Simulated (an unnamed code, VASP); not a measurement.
## One calculation of TaGe3, two programs

```
Ta Ge
1.0
     3.56608    0.00000    0.00000
     0.00000    3.56608    0.00000
     0.00000    0.00000    5.42253
Ta Ge
1 3
Direct
  0.00000 0.00000 0.00000
  0.50000 0.50000 0.24621
  0.50000 0.50000 0.75379
  0.00000 0.00000 0.50000
```

Change from the starting cell: species swapped into the HgPb3 type (P4/mmm, No. 123).

Alike in both runs: functional PBE; k mesh 14 × 14 × 8; occupations gaussian, width 0.1 eV; no spin polarisation.

The unnamed code relaxed the structure, and its values are those at the end. VASP's run is a single point on that final structure, the one shown.

```csv
,VASP,unnamed code
version,VASP 6.6.1,unnamed code
potentials or method,"VASP PAW PBE potentials, release 64 (Ta_pv, Ge_d)","scalar-relativistic, plane waves, PAW"
plane-wave cutoff (eV),520,420
valence electrons in the cell,53,55
```

|  | VASP | unnamed code | unnamed code less VASP |
| --- | --- | --- | --- |
| gap on the k mesh at the Fermi level (eV) | none | none | - |
| pressure (GPa) | 0.2 | 0.0 | -0.14 |

A gap of «none» marks a metal or a gap that the smearing closes. With one functional, cell and mesh, what is left measures potentials, basis and numerics. VASP's potentials hold 53 valence electrons a cell and the unnamed code's 55, so a difference there can come from the potentials and not from the codes.

Spin-orbit coupling is off throughout.

Cost of the runs:

|  | unnamed code | VASP |
| --- | --- | --- |
| wall time | 41 s | not given |
| run on | 1 thread | 1 core |
| processor | Intel Xeon 6975P-C (Granite Rapids) | Intel Xeon 6975P-C (Granite Rapids) |
| launch command | `dft run input.yaml --threads 1 --pin off --max-ram 2560MiB --backend cpu --events-out ev --progress --plain --runs-dir out` | `mpirun -np 1 vasp_std > vasp.out` |

Each time is that of a single run on a shared host, so it is rough. The unnamed code's time covers its whole relaxation, of 4 steps. The unnamed code was a development build.
